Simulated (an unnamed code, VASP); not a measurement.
One calculation of MgSi2N2, two programs

```xyz
10
Lattice="3.3918 -0.0028 0.0012 -1.6983 2.9505 -0.0030 0.0052 -0.0121 13.9184" Properties=species:S:1:pos:R:3 pbc="T T T"
Mg    0.0023   -0.0067    6.9589
Mg    0.0002   -0.0006    0.0002
Si    0.0032    1.9647    2.7555
Si    0.0006    1.9605    9.7150
Si    1.6979    0.9757    4.2016
Si    1.6957    0.9716   11.1611
N     0.0001    1.9661    1.1307
N    -0.0006    1.9609    8.0901
N     1.6979    0.9746    5.8265
N     1.7005    0.9692   12.7860
```

Change from the starting cell: cell x2, atoms moved at random (sigma 0.15 Å) and cell strained at random (1.5 %), then relaxed without symmetry.

Alike in both runs: functional PBE; k mesh 6 × 6 × 2; occupations gaussian, width 0.2 eV; no spin polarisation.

The unnamed code relaxed the structure, and its values are those at the end. VASP's run is a single point on that final structure, the one shown.

```csv
,VASP,unnamed code
version,VASP 6.6.1,unnamed code
potentials or method,"VASP PAW PBE potentials, release 64 (Mg_sv, Si, N)","scalar-relativistic, plane waves, PAW"
plane-wave cutoff (eV),840,420
valence electrons in the cell,56,56
```

VASP gave:

- gap on the k mesh at the Fermi level (eV): none
- pressure (GPa): 0.1
- rms of the force components (eV/Å): 0.042

Estimate the unnamed code's values.

gap on the k mesh at the Fermi level (eV): none; pressure (GPa): 0.1; rms of the force components (eV/Å): 0.003.

A gap of «none» marks a metal or a gap that the smearing closes.

How long it took:

|  | unnamed code | VASP |
| --- | --- | --- |
| wall time | 208 s | not given |
| run on | 1 thread | 1 core |
| processor | AMD EPYC (Zen 3) | AMD EPYC 7R43 (Zen 3) |
| launch command | `dft run input.yaml --threads 1 --pin off --max-ram 2560MiB --backend cpu --events-out ev --progress --plain --runs-dir out` | `mpirun -np 1 vasp_std > vasp.out` |

Each run was timed once on a shared host, so it is rough. The unnamed code's time covers its whole relaxation, of 6 steps. The unnamed code was a development build.
